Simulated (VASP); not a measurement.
**InSb: single point with PBE+D3(BJ)**

The system is InSb, a slab with vacuum.

```xyz
4
Lattice="4.6453 0.0000 0.0000 -2.3227 4.0230 0.0000 0.0000 0.0000 19.0491" Properties=species:S:1:pos:R:3 pbc="T T T"
In    0.0000    2.6820    5.2746
In   -2.3227    4.0230   10.2491
Sb    2.3227    1.3410    4.5000
Sb    0.0000    2.6820    9.4746
```

```json
{"Program": "VASP 6.6.1", "Task": "single point", "Functional": "PBE", "Dispersion": "D3(BJ)", "Potentials or basis": "VASP PAW PBE potentials, release 64 (In_d, Sb)", "Cutoff": "400 eV", "k mesh": "6 × 6 × 1", "Occupations": "gaussian, width 0.05 eV", "Spin": "no spin polarisation", "Dipole correction": "yes", "Further INCAR settings": "ALGO = Normal; EDIFF = 1e-06; NBANDS = 26; NELMDL = -8"}
```

The largest force is 0.256 eV/Å and the band gap on the k mesh is 0.07 eV. The dispersion energy per atom is -0.183 eV.

Forces on the atoms (eV/Å):
```
In   0.000  0.000  0.256
In   0.000  0.000 -0.058
Sb   0.000  0.000 -0.011
Sb   0.000  0.000 -0.187
```

Levels at points of the mesh, in eV from the valence-band top:
```csv
k point,band 14,band 15,band 16,band 17,band 18,band 19,band 20,band 21,band 22,band 23
"(0.00, 0.00, 0.00)",-2.20,-0.72,-0.72,0.00,0.00,0.07,0.74,2.01,3.40,3.40
"(0.50, 0.00, 0.00)",-4.99,-1.88,-1.37,-1.16,-0.54,0.58,1.38,1.61,2.39,4.62
```

Wall time 45 s on 1 thread of Intel Xeon 8481C, with other jobs on the host, peak memory 0.34 GiB.

Caveat: semilocal functionals underestimate gaps, and a narrow one can read as zero; spin-orbit coupling is left out, which moves the levels of the heavy elements.
